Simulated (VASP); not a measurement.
Input of a VASP 6.6.1 run:

The input INCAR:

```
PREC = Accurate ; ENCUT = 520
EDIFF = 1E-7 ; ISMEAR = 0
SIGMA = 0.05 ; LREAL = F
LASPH = T ; NELM = 100
ALGO = Normal ; ISIF = 2
LWAVE = F ; LCHARG = F
GGA = PE ; NBANDS = 66
```

The input KPOINTS:

```
Automatic mesh
0
Gamma
  4 4 4
```

File POSCAR:

```
Ac3P4
1.0
   -4.5767343342      4.5767343342      4.5767343342
    4.5767343342     -4.5767343342      4.5767343342
    4.5767343342      4.5767343342     -4.5767343342
Ac P
6 8
Direct
    0.2500000000      0.6250000000      0.3750000000
    0.7500000000      0.8750000000      0.1250000000
    0.3750000000      0.2500000000      0.6250000000
    0.1250000000      0.7500000000      0.8750000000
    0.6250000000      0.3750000000      0.2500000000
    0.8750000000      0.1250000000      0.7500000000
    0.1631181594      0.1631181594      0.1631181594
    0.5000000000      0.0000000000      0.3368818406
    0.0000000000      0.3368818406      0.5000000000
    0.3368818406      0.5000000000      0.0000000000
    0.6631181594      0.6631181594      0.6631181594
    0.5000000000      0.0000000000      0.8368818406
    0.8368818406      0.5000000000      0.0000000000
    0.0000000000      0.8368818406      0.5000000000
```

Potentials or basis: VASP PAW PBE potentials, release 64 (Ac, P).

The run is started by

```console
$ cat potpaw_PBE.64/Ac/POTCAR potpaw_PBE.64/P/POTCAR > POTCAR
$ mpirun -np 1 vasp_std > vasp.out
```

**Question.** Estimate the largest force.

**Answer.** 0.011 eV/Å.

**Question.** Estimate the pressure.

**Answer.** -0.1 GPa.

**Question.** Estimate the band gap on the k mesh.

**Answer.** Zero (bands 53 and 54 overlap by 0.99 eV).

Forces in eV/Å, atoms in the order of the input:
```
Ac   0.000  0.000  0.000
Ac   0.000  0.000  0.000
Ac   0.000  0.000  0.000
Ac   0.000  0.000  0.000
Ac   0.000  0.000  0.000
Ac   0.000  0.000  0.000
P    0.006  0.006  0.006
P   -0.006 -0.006  0.006
P   -0.006  0.006 -0.006
P    0.006 -0.006 -0.006
P    0.006  0.006  0.006
P   -0.006 -0.006  0.006
P    0.006 -0.006 -0.006
P   -0.006  0.006 -0.006
```

Caveat: spin-orbit coupling is left out, which moves the levels of the heavy elements.

Run time: the PBE single point behind this (14 atoms in its input) took 4.1 min of wall time on one MPI rank of Intel Xeon 6975P-C (Granite Rapids). The host was shared, so the time is rough.
